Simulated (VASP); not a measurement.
The system is ScClO.

```xyz
6
Lattice="3.4871 -0.0330 0.0303 -0.0367 3.8190 -0.0870 0.0742 -0.1915 8.5841" Properties=species:S:1:pos:R:3 pbc="T T T"
Cl    0.7923    0.8166    1.4728
Cl    2.6626    2.6190    7.0693
O     2.6454    2.7766    3.9077
O     0.7590    0.8659    4.4915
Sc    2.6406    0.9304    3.4525
Sc    0.9011    2.8802    5.1772
```

Base run:

```yaml
Program: VASP 6.6.1
Functional: PBE
Dispersion: D4
Potentials_or_basis: VASP PAW PBE potentials, release 64 (Cl, O, Sc_sv)
Cutoff: 600 eV
k_mesh: 5 × 5 × 2, shifted
Occupations: methfessel-paxton, width 0.0851 eV
Spin: no spin polarisation
```

Its results: band gap on the k mesh 3.11 eV (least direct gap 3.17 eV); pressure 4.2 GPa; largest force 4.494 eV/Å.

Q: The run is repeated on the same cell with these changes: dispersion from D4 to none. What comes out?

A: Band gap on the k mesh 3.11 eV (least direct gap 3.17 eV); pressure 6.2 GPa; largest force 4.554 eV/Å.

Dispersion adds attraction, which lowers the pressure at fixed volume and, as a term added to the energy, leaves the levels alone.

Caveats: a shifted mesh leaves out Γ, where band edges can lie; forces of over 1 eV/Å act on the atoms, so gaps and moduli don't describe the material at rest; the stress differs along the axes, from -1 to 11 GPa (at least some runs); the stress differs along the axes, from 1 to 13 GPa (at least some runs).

A k mesh can miss the band edges.

Wall-clock times with 6 atoms in the input: PBE+D4 single point, 2.5 min; PBE single point, 3 min. They ran on one MPI rank of Intel Xeon Platinum 8375C (Ice Lake). Launch command: `mpirun -np 1 vasp_std > vasp.out`. The times give a sense of scale, and aren't a controlled comparison. The hosts were shared, so the times are rough.
